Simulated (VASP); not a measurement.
# TePb in VASP: settings compared

Aim: see how the results for TePb move with the level of theory and the settings. Levels: r2SCAN, PBEsol, LDA. Tasks: single point.

All numbers are computed with VASP 6.6.1; they aren't measurements. Logs are shortened: lines on timing, memory, paths and dates and some standing lists are left out, and cuts for length are marked.

## (1) The cell of the first run

The cell holds a slab with vacuum, 2 atoms: a = 4.288 Å, b = 4.288 Å, c = 27.158 Å, α = 90.00°, β = 90.00°, γ = 120.00°.

## (2) Single point, r2SCAN

Input file POSCAR:

```
TePb
1.0
    4.2877691063      0.0000000000      0.0000000000
   -2.1438845531      3.7133169716      0.0000000000
    0.0000000000      0.0000000000     27.1581898913
Pb Te
1 1
Direct
    0.3333333333      0.6666666667      0.2710474224
    0.6666666667      0.3333333333      0.3328219837
```

Input file INCAR.step1:

```
SYSTEM = TePb
PREC = Accurate
ENCUT = 440
ISMEAR = -1
SIGMA = 0.02
LREAL = .FALSE.
LASPH = .TRUE.
NELM = 120
LDIPOL = .TRUE.
IDIPOL = 3
DIPOL = 0.5 0.5 0.302
NBANDS = 17
GGA = PE
ALGO = Normal
EDIFF = 1E-5
LWAVE = .TRUE.
LCHARG = .FALSE.
GGA_COMPAT = .FALSE.
NELMDL = -8
```

Input file INCAR.step2:

```
SYSTEM = TePb
PREC = Accurate
ENCUT = 440
EDIFF = 1E-6
ISMEAR = -1
SIGMA = 0.02
LREAL = .FALSE.
LASPH = .TRUE.
NELM = 120
ALGO = Normal
ISIF = 2
LWAVE = .FALSE.
LCHARG = .TRUE.
LDIPOL = .TRUE.
IDIPOL = 3
DIPOL = 0.5 0.5 0.302
METAGGA = R2SCAN
LMIXTAU = .TRUE.
LELF = .TRUE.
LVHAR = .TRUE.
LVACPOTAV = .TRUE.
NBANDS = 17
ISTART = 1
GGA_COMPAT = .FALSE.
```

Input file KPOINTS:

```
Automatic mesh
0
G
  6 6 1
  0 0 0
```

Potentials or basis: VASP PAW PBE potentials, release 64 (Pb_d, Te).

Run with:

```sh
> cat potpaw_PBE.64/Pb_d/POTCAR potpaw_PBE.64/Te/POTCAR > POTCAR
> cp INCAR.step1 INCAR
> mpirun -np 1 vasp_std > vasp.out
> cp INCAR.step2 INCAR
> mpirun -np 1 vasp_std > vasp.out
```

OUTCAR:

```text
SYSTEM = TePb
   PREC = Accurate
   ENCUT = 440
   EDIFF = 1E-6
   ISMEAR = -1
   LREAL = .FALSE.
   LASPH = .TRUE.
   NELM = 120
   ISIF = 2
   METAGGA = R2SCAN
   ISTART = 1

 ion  position               nearest neighbor table
   1  0.333  0.667  0.271-   2 2.99   2 2.99   2 2.99
   2  0.667  0.333  0.333-   1 2.99   1 2.99   1 2.99

  LATTYP: Found a hexagonal cell.
 ALAT       =     4.2877691063
 C/A-ratio  =     6.3338741471

  Lattice vectors:

 A1 = (   4.2877691063,   0.0000000000,   0.0000000000)
 A2 = (  -2.1438845531,   3.7133169716,   0.0000000000)
 A3 = (   0.0000000000,   0.0000000000,  27.1581898913)

Analysis of symmetry for initial positions (statically):
=====================================================================
 Subroutine PRICEL returns:
 Original cell was already a primitive cell.

 Routine SETGRP: Setting up the symmetry group for a
 hexagonal supercell.

 Subroutine GETGRP returns: Found  6 space group operations
 (whereof  6 operations were pure point group operations)
 out of a pool of 24 trial point group operations.

The static configuration has the point symmetry C_3v.

Analysis of symmetry for dynamics (positions and initial velocities):
=====================================================================
 Subroutine PRICEL returns:
 Original cell was already a primitive cell.

 Routine SETGRP: Setting up the symmetry group for a
 hexagonal supercell.

 Subroutine GETGRP returns: Found  6 space group operations
 (whereof  6 operations were pure point group operations)
 out of a pool of 24 trial point group operations.

The dynamic configuration has the point symmetry C_3v.

 Subroutine INISYM returns: Found  6 space group operations
 (whereof  6 operations are pure point group operations),
 and found     1 'primitive' translations

----------------------------------------------------------------------------------------

                                     Primitive cell

  volume of cell :     432.4085

  direct lattice vectors                    reciprocal lattice vectors
     4.287769106  0.000000000  0.000000000     0.233221513  0.134650504  0.000000000
    -2.143884553  3.713316972  0.000000000     0.000000000  0.269301007  0.000000000
     0.000000000  0.000000000 27.158189891     0.000000000  0.000000000  0.036821305

  length of vectors
     4.287769106  4.287769106 27.158189891     0.269301007  0.269301007  0.036821305

  position of ions in fractional coordinates (direct lattice)
     0.333333333  0.666666667  0.271047422
     0.666666667  0.333333333  0.332821984

  ion indices of the primitive-cell ions
   primitive index   ion index
                 1           1
                 2           2

----------------------------------------------------------------------------------------

 KPOINTS: Automatic mesh

Automatic generation of k-mesh.
 Grid dimensions read from file:
 generate k-points for:    6    6    1

 Generating k-lattice:

  Cartesian coordinates                     Fractional coordinates (reciprocal lattice)
     0.038870252  0.022441751  0.000000000     0.166666667  0.000000000  0.000000000
     0.000000000  0.044883501  0.000000000     0.000000000  0.166666667  0.000000000
     0.000000000  0.000000000  0.036821305     0.000000000  0.000000000  1.000000000

  Length of vectors
     0.044883501  0.044883501  0.036821305

  Shift w.r.t. Gamma in fractional coordinates (k-lattice)
     0.000000000  0.000000000  0.000000000

 Subroutine IBZKPT returns following result:
 ===========================================

 Found      7 irreducible k-points:

 Following reciprocal coordinates:
            Coordinates               Weight
  0.000000  0.000000  0.000000      1.000000
  0.166667  0.000000  0.000000      6.000000
  0.333333  0.000000  0.000000      6.000000
  0.500000  0.000000  0.000000      3.000000
  0.166667  0.166667  0.000000      6.000000
  0.333333  0.166667  0.000000     12.000000
  0.333333  0.333333  0.000000      2.000000
   k-points           NKPTS =      7   k-points in BZ     NKDIM =      7   number of bands    NBANDS=     17
   number of dos      NEDOS =    301   number of ions     NIONS =      2
   total plane-waves  NPLWV = 172800
   dimension x,y,z NGX =    30 NGY =   30 NGZ =  192
   dimension x,y,z NGXF=    60 NGYF=   60 NGZF=  384
   ions per type =               1   1
   NGX,Y,Z   is equivalent  to a cutoff of  11.63, 11.63, 11.75 a.u.
   NGXF,Y,Z  is equivalent  to a cutoff of  23.26, 23.26, 23.51 a.u.
 SYSTEM =  TePb
   PREC   = accura    normal or accurate (medium, high low for compatibility)
   ISTART =      1    job   : 0-new  1-cont  2-samecut
   ICHARG =      0    charge: 1-file 2-atom 10-const
   ISPIN  =      1    spin polarized calculation?
   LNONCOLLINEAR =      F non collinear calculations
   LSORBIT =      F    spin-orbit coupling
   LASPH  =      T    aspherical Exc in radial PAW
   ENCUT  =  440.0 eV  32.34 Ry    5.69 a.u.   7.33  7.33 46.45*2*pi/ulx,y,z
   NELM   =    120;   NELMIN=  2; NELMDL=  0     # of ELM steps
   EDIFF  = 0.1E-05   stopping-criterion for ELM
   LREAL  =      F    real-space projection
   EDIFFG = 0.1E-04   stopping-criterion for IOM
   NSW    =      0    number of steps for IOM
   IBRION =     -1    ionic relax: 0-MD 1-quasi-New 2-CG
   NFREE  =      0    steps in history (QN), initial steepest desc. (CG)
   ISIF   =      2    stress and relaxation
   ISYM   =      2    0-nonsym 1-usesym 2-fastsym
   POTIM  = 0.5000    time-step for ionic-motion
   TEBEG  =    0.0;   TEEND  =   0.0 temperature during run
   PSTRESS=    0.0 pullay stress
   NELECT =      20.0000    total number of electrons
   NUPDOWN=      -1.0000    fix difference up-down
   EMIN   =  10.00;   EMAX   =-10.00  energy-range for DOS
   EFERMI =   0.00;   METHOD = LEGACY
   ISMEAR =    -1;   SIGMA  =   0.02  broadening in eV -4-tet -1-fermi 0-gaus
   EFERMI_NEDOS =   21; number of points for ismear=-14 and -15
   IALGO  =     38    algorithm
   IMIX   =      4    mixing-type and parameters
     AMIX     =   0.40;   BMIX     =  1.00
     AMIX_MAG =   1.60;   BMIX_MAG =  1.00
  volume/ion in A,a.u.               =     216.20      1459.02
  Fermi-wavevector in a.u.,A,eV,Ry     =   0.587652  1.110501  4.698563  0.345335
  Thomas-Fermi vector in A             =   1.634609
   LORBIT       =      0    0 simple, 1 ext, 2 COOP (PROOUT), +10 PAW based schemes
   METAGGA = R2SCAN    functional components
   LHFCALC =     F    Hartree Fock is set to
   AEXX    =    0.0000 exact exchange contribution
   IVDW    =     0    specifies the selected vdW correction
   LEPSILON=     F    determine dielectric tensor
   LRPA    =     F    only Hartree local field effects (RPA)
 non-spin polarized calculation
  energy-cutoff  :      440.00
  volume of cell :      432.41
 maximum number of plane-waves:      9147
 NGX is ok and might be reduce to    30
   NGX = 15   NGY = 15   NGZ = 93

 number of electron      19.9999996 magnetization

 dipolmoment           0.000000      0.000000      0.124065 electrons x Angstroem

 Free energy of the ion-electron system (eV)
  ---------------------------------------------------
  ext. energy  EPLUGINS =         0.00000000
  ---------------------------------------------------
  free energy    TOTEN  =       -82.22133232 eV

  energy without entropy =      -82.22133232  energy(sigma->0) =      -82.22133232

 E-fermi :  -3.2171     XC(G=0):  -1.9022

 val. band max:       -3.6451184160   @ k =   0.0000   0.0000   0.0000
 cond. band min:      -1.6163890585   @ k =   0.0000   0.0000   0.0000
 fundamental gap:      2.0287293575
 Fermi energy:        -3.2170628357

 k-point     1 :       0.0000    0.0000    0.0000
  band No.  band energies     occupation
      1     -20.3589      2.00000
      2     -20.3589      2.00000
      3     -20.2909      2.00000
      4     -20.2909      2.00000
      5     -20.2874      2.00000
      6     -15.2032      2.00000
[... 9 lines left out ...]
     16       2.2422      0.00000
     17       2.3068      0.00000

 k-point     2 :       0.1667    0.0000    0.0000
  band No.  band energies     occupation
      1     -20.3693      2.00000
      2     -20.3496      2.00000
      3     -20.2982      2.00000
      4     -20.2909      2.00000
      5     -20.2799      2.00000
      6     -14.9512      2.00000
[... 9 lines left out ...]
     16       2.5321      0.00000
     17       2.6200      0.00000

 k-point     3 :       0.3333    0.0000    0.0000
  band No.  band energies     occupation
      1     -20.3924      2.00000
      2     -20.3336      2.00000
      3     -20.3095      2.00000
      4     -20.2880      2.00000
      5     -20.2652      2.00000
      6     -14.2994      2.00000
[... 9 lines left out ...]
     16       3.1049      0.00000
     17       3.3683      0.00000

 k-point     4 :       0.5000    0.0000    0.0000
  band No.  band energies     occupation
      1     -20.4045      2.00000
      2     -20.3278      2.00000
      3     -20.3144      2.00000
      4     -20.2842      2.00000
      5     -20.2578      2.00000
      6     -13.8136      2.00000
[... 9 lines left out ...]
     16       3.7144      0.00000
     17       4.0666      0.00000

 k-point     5 :       0.1667    0.1667    0.0000
  band No.  band energies     occupation
      1     -20.3831      2.00000
      2     -20.3404      2.00000
      3     -20.3045      2.00000
      4     -20.2918      2.00000
      5     -20.2688      2.00000
      6     -14.4921      2.00000
[... 9 lines left out ...]
     16       3.0223      0.00000
     17       3.1598      0.00000

 k-point     6 :       0.3333    0.1667    0.0000
  band No.  band energies     occupation
      1     -20.3972      2.00000
      2     -20.3340      2.00000
      3     -20.3087      2.00000
      4     -20.2896      2.00000
      5     -20.2594      2.00000
      6     -13.8380      2.00000
[... 9 lines left out ...]
     16       3.6110      0.00000
     17       4.2494      0.00000

 k-point     7 :       0.3333    0.3333    0.0000
  band No.  band energies     occupation
      1     -20.3955      2.00000
      2     -20.3378      2.00000
      3     -20.3003      2.00000
      4     -20.2969      2.00000
      5     -20.2586      2.00000
      6     -13.5424      2.00000
[... 9 lines left out ...]
     16       4.2943      0.00000
     17       4.6115      0.00000

------------------------ aborting loop because EDIFF is reached ----------------------------------------

  FORCE on cell =-STRESS in cart. coord.  units (eV):
  Direction    XX          YY          ZZ          XY          YZ          ZX
  --------------------------------------------------------------------------------------
  -------------------------------------------------------------------------------------
  Total        0.0136575      0.0136575      0.0353070      0.0000000      0.0000000     -0.0000000
  in kB        0.0506044      0.0506044      0.1308210      0.0000000      0.0000000     -0.0000000
  external PRESSURE =       0.0773433 kB  Pullay stress =       0.0000000 kB

 VOLUME and BASIS-vectors are now :
 -----------------------------------------------------------------------------
  energy-cutoff  :      440.00
  volume of cell :      432.41
      direct lattice vectors                 reciprocal lattice vectors
     4.287769106  0.000000000  0.000000000     0.233221513  0.134650504  0.000000000
    -2.143884553  3.713316972  0.000000000     0.000000000  0.269301007  0.000000000
     0.000000000  0.000000000 27.158189891     0.000000000  0.000000000  0.036821305

 POSITION                                       TOTAL-FORCE (eV/Angst)
 -----------------------------------------------------------------------------------
     -0.00000      2.47554      7.36116         0.000000     -0.000000     -0.023149
      2.14388      1.23777      9.03884        -0.000000      0.000000      0.023149
 -----------------------------------------------------------------------------------
    total drift:                               -0.000000     -0.000000      0.000383

  FREE ENERGIE OF THE ION-ELECTRON SYSTEM (eV)
  ---------------------------------------------------
  free  energy   TOTEN  =       -82.2213323191 eV

  energy  without entropy=      -82.2213323191  energy(sigma->0) =      -82.22133232

 vacuum level on the upper side and lower side of the slab         2.294         0.884
```

Wall time 6.9 min (1 thread of Intel Xeon 8481C, shared host); peak memory 0.48 GiB.

What came out:

```yaml
Free_energy: -82.2213 eV
Largest_force: 0.023 eV/Å
Band_gap_on_the_k_mesh: 2.03 eV
```

Forces on the atoms (eV/Å):
```
Pb   0.000  0.000 -0.023
Te   0.000  0.000  0.023
```

Caveat: the PAW data sets were made with another functional, which shifts forces and pressure a little; spin-orbit coupling is left out, which moves the levels of the heavy elements.

(Continued in part 2 of 2.)
